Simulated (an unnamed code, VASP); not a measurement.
**Mg2SO: VASP beside the unnamed code**

```
CELL_PARAMETERS angstrom
4.47905 0.00000 0.00000
-2.23952 3.87897 0.00000
0.00000 0.00000 4.36430
ATOMIC_POSITIONS crystal
Mg 0.33333 0.66667 0.00000
Mg 0.66667 0.33333 0.00000
S 0.00000 0.00000 0.50000
O 0.00000 0.00000 0.00000
```

Alike in both runs: functional PBE; k mesh 12 × 12 × 10; occupations gaussian, width 0.1 eV; no spin polarisation.

The unnamed code relaxed the structure, and its values are those at the end. VASP's run is a single point on that final structure, the one shown.

|  | VASP | unnamed code |
| --- | --- | --- |
| version | VASP 6.6.1 | unnamed code |
| potentials or method | VASP PAW PBE potentials, release 64 (Mg, S, O) | scalar-relativistic, plane waves, PAW |
| plane-wave cutoff (eV) | 520 | 420 |
| valence electrons in the cell | 16 | 32 |

```csv
,VASP,unnamed code,unnamed code less VASP
gap on the k mesh at the Fermi level (eV),none,none,-
pressure (GPa),-0.1,0.0,+0.13
```

A gap of «none» marks a metal or a gap that the smearing closes. With one functional, cell and mesh, what is left measures potentials, basis and numerics. VASP's potentials hold 16 valence electrons a cell and the unnamed code's 32, so a difference there can come from the potentials and not from the codes.

Run times:

- unnamed code: 38 s of wall time on 1 thread of an Arm Neoverse V1, started by `dft run input.yaml --threads 1 --pin off --max-ram 2048MiB --backend cpu --events-out ev --progress --plain --runs-dir out`.

Each time is that of a single run on a host shared with other jobs, which can slow it. The unnamed code's time covers its whole relaxation, of 4 steps. The unnamed code was a development build.
